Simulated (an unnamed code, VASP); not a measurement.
## One calculation of InSb, two programs

```
In Sb
1.0
     0.00000    3.24672    3.31132
     3.24672    0.00000    3.31132
     3.24672    3.24672    0.00000
In Sb
1 1
Direct
  0.00000 0.00000 0.00000
  0.25000 0.25000 0.25000
```

Change from the starting cell: epitaxial_xy strain -1.0%.

Alike in both runs: task single point; functional PBE; k mesh 6 × 6 × 6; occupations fermi-dirac, width 0.02 eV; no spin polarisation.

|  | VASP | unnamed code |
| --- | --- | --- |
| version | VASP 6.6.1 | unnamed code |
| potentials or method | VASP PAW PBE potentials, release 64 (In_d, Sb) | plane waves, PAW |
| plane-wave cutoff (eV) | 520 | 420 |
| valence electrons in the cell | 18 | 28 |

|  | VASP | unnamed code | unnamed code less VASP |
| --- | --- | --- | --- |
| pressure (GPa) | 1.9 | 1.9 | +0.03 |
| traceless stress, the component that is largest in VASP (GPa) | -0.33 | -0.33 | 0.000 |

VASP's potentials hold 18 valence electrons a cell and the unnamed code's 28, so a difference there can come from the potentials and not from the codes.

Neither program's run includes spin-orbit coupling.

Cost of the runs:

|  | VASP | unnamed code |
| --- | --- | --- |
| wall time | not given | 5 s |
| run on | 1 core | 2 threads |
| processor | Intel Xeon 8259CL | Arm Neoverse N1 |
| launch command | `mpirun -np 1 vasp_std > vasp.out` | `dft run input.yaml --threads 2 --pin off --max-ram 2211MiB --backend cpu --events-out ev --progress --plain --runs-dir out` |

Each run was timed once on a shared host, so it is rough. A run may also have computed things that aren't shown. The unnamed code was a development build. These times show the scale of the cost.
